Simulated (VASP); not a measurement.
Set up this calculation in VASP 6.6.1, as the native input.

```
Task                   : single point
Functional             : PBE
Potentials or basis    : VASP PAW PBE potentials, release 64 (Bi_d, Te, I)
Cutoff                 : 400 eV
k mesh                 : 6 × 6 × 1
Occupations            : gaussian, width 0.01 eV
Spin                   : no spin polarisation
Dipole correction      : yes
Further INCAR settings : ALGO = Normal; EDIFF = 1e-06; NBANDS = 21; NELMDL = -8
```

The structure of BiTeI lies in POSCAR:

```
BiTeI
1.0
    4.4018413670      0.0000000000      0.0000000000
   -2.2009206835      3.8121064472      0.0000000000
    0.0000000000      0.0000000000     30.7952756536
Bi Te I
1 1 1
Direct
    0.0000000000      0.0000000000      0.2962930924
    0.3333333333      0.6666666667      0.3512277684
    0.6666666667      0.3333333333      0.2292369997
```

These files were run (other wordings do the same):

INCAR

```
ALGO = Normal ; DIPOL = 0.5 0.5 0.292
EDIFF = 1E-6 ; ENCUT = 400
GGA = PE ; GGA_COMPAT = False
IDIPOL = 3 ; ISIF = 2
ISMEAR = 0 ; LASPH = True
LCHARG = False ; LDIPOL = True
LREAL = False ; LWAVE = False
NBANDS = 21 ; NELM = 120
NELMDL = -8 ; PREC = Accurate
SIGMA = 0.01
```

KPOINTS

```
k-points
0
Gamma
  6 6 1
```

Potentials or basis: VASP PAW PBE potentials, release 64 (Bi_d, Te, I).

Run with:

```bash
$ cat potpaw_PBE.64/Bi_d/POTCAR potpaw_PBE.64/Te/POTCAR potpaw_PBE.64/I/POTCAR > POTCAR
$ mpirun -np 1 vasp_std > vasp.out
```

Results of the run:

```
Largest force          : 0.156 eV/Å
Band gap on the k mesh : 1.55 eV (least direct gap 1.94 eV)
```

Caveat: spin-orbit coupling is left out, which moves the levels of the heavy elements.

Wall time 110 s on 1 thread of Intel(R) Xeon(R) Processor (Emerald Rapids), with other jobs on the host, peak memory 0.51 GiB.
